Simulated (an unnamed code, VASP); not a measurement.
## GeIrF6 in VASP and in the unnamed code

```
CELL_PARAMETERS angstrom
0.00000 3.77400 3.77400
3.77400 0.00000 3.77400
3.77400 3.77400 0.00000
ATOMIC_POSITIONS crystal
Ge 0.00000 0.00000 0.00000
Ir 0.50000 0.50000 0.50000
F 0.75000 0.25000 0.25000
F 0.25000 0.75000 0.75000
F 0.25000 0.75000 0.25000
F 0.75000 0.25000 0.75000
F 0.25000 0.25000 0.75000
F 0.75000 0.75000 0.25000
```

Alike in both runs: task relaxation of cell and atoms; functional PBE; k mesh 4 × 4 × 4; occupations gaussian, width 0.1 eV; collinear spin.

|  | VASP | unnamed code |
| --- | --- | --- |
| version | VASP 6.6.1 | unnamed code |
| potentials or method | VASP PAW PBE potentials, release 64 (Ge_d, Ir, F), cutoff 600 eV | scalar-relativistic, plane waves, PAW |
| valence electrons in the cell | 65 | 73 |

The unnamed code gave:

```
gap on the k mesh at the Fermi level, each at its own relaxed structure (eV) : none
net moment per atom (μB)                                                     : 0.00
size of the moment on the site where the two differ most (μB)                : 0.00
relaxed volume (Å³/atom)                                                     : 15.83
relaxed length of the cell vector where the two differ most in proportion (Å)              : 5.637
```

Q: Estimate VASP's values.

A: gap on the k mesh at the Fermi level, each at its own relaxed structure (eV): none; net moment per atom (μB): 0.01; size of the moment on the site where the two differ most (μB): 0.07; relaxed volume (Å³/atom): 15.97; relaxed length of the cell vector where the two differ most in proportion (Å): 5.654.

Site moments also hang on the region over which each program counts them. A gap of «none» marks a metal or a gap that the smearing closes. VASP's potentials hold 65 valence electrons a cell and the unnamed code's 73, so a difference there can come from the potentials and not from the codes. The unnamed code's warnings: filled band counts differ across k points, seeded moment not kept.

The k mesh is coarse, so the values compare programs but aren't converged. Neither program's run includes spin-orbit coupling. Noted on VASP's run: the volume moved by over 15 %.

Time and hardware:

|  | VASP | unnamed code |
| --- | --- | --- |
| wall time | not given | 214 s |
| run on | 1 core | 1 thread |
| processor | Intel Xeon Platinum 8488C (Sapphire Rapids) | Intel Xeon at 2.5 GHz (Skylake/Cascade Lake) |
| launch command | `mpirun -np 1 vasp_std > vasp.out` | `dft run input.yaml --threads 1 --pin off --max-ram 2560MiB --backend cpu --events-out ev --progress --plain --runs-dir out` |

Each time is that of a single run on a host shared with other jobs, which can slow it. The unnamed code's time covers its whole relaxation, of 16 steps. The unnamed code was a development build. These times show the scale of the cost.
